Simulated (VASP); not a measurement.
A run of VASP 6.6.1:

File POSCAR:

```
PaGe
1.0
    0.0000000000      2.8888411184      2.8888411184
    2.8888411184      0.0000000000      2.8888411184
    2.8888411184      2.8888411184      0.0000000000
Pa Ge
1 1
Direct
    0.5000000000      0.5000000000      0.5000000000
    0.0000000000      0.0000000000      0.0000000000
```

File INCAR.step1:

```
ALGO = Normal
EDIFF = 1E-7
ENCUT = 520
GGA = PS
ISIF = 2
ISMEAR = 0
ISPIN = 2
LASPH = True
LCHARG = True
LMAXMIX = 6
LREAL = False
LWAVE = False
MAGMOM = 0.05 0
NBANDS = 24
NELM = 150
PREC = Accurate
SIGMA = 0.05
```

Contents of KPOINTS.step1:

```
k-points
0
Gamma
  10 10 10
```

The input INCAR.step2:

```
ALGO = Normal
EDIFF = 1E-7
ENCUT = 520
GGA = PS
ICHARG = 11
ISIF = 2
ISMEAR = -5
ISPIN = 2
LASPH = True
LCHARG = False
LMAXMIX = 6
LORBIT = 11
LREAL = False
LWAVE = False
MAGMOM = 0.05 0
NBANDS = 24
NEDOS = 2001
NELM = 150
PREC = Accurate
SIGMA = 0.05
```

The input KPOINTS.step2:

```
k-points
0
Gamma
  15 15 15
```

Potentials or basis: VASP PAW PBE potentials, release 64 (Pa, Ge_d).

Run with:

```sh
$ cat potpaw_PBE.64/Pa/POTCAR potpaw_PBE.64/Ge_d/POTCAR > POTCAR
$ cp INCAR.step1 INCAR
$ cp KPOINTS.step1 KPOINTS
$ mpirun -np 1 vasp_std > vasp.out
$ cp INCAR.step2 INCAR
$ cp KPOINTS.step2 KPOINTS
$ mpirun -np 1 vasp_std > vasp.out
```

Hardware: 1 thread of Intel(R) Xeon(R) Platinum 8375C CPU @ 2.90GHz (Ice Lake) (shared host).

**Question.** Estimate the wall time of this run.

**Answer.** Run time: 4 min on 1 thread of Intel(R) Xeon(R) Platinum 8375C CPU @ 2.90GHz (Ice Lake), on a shared host, peak memory 0.36 GiB. Counts: k points 120.
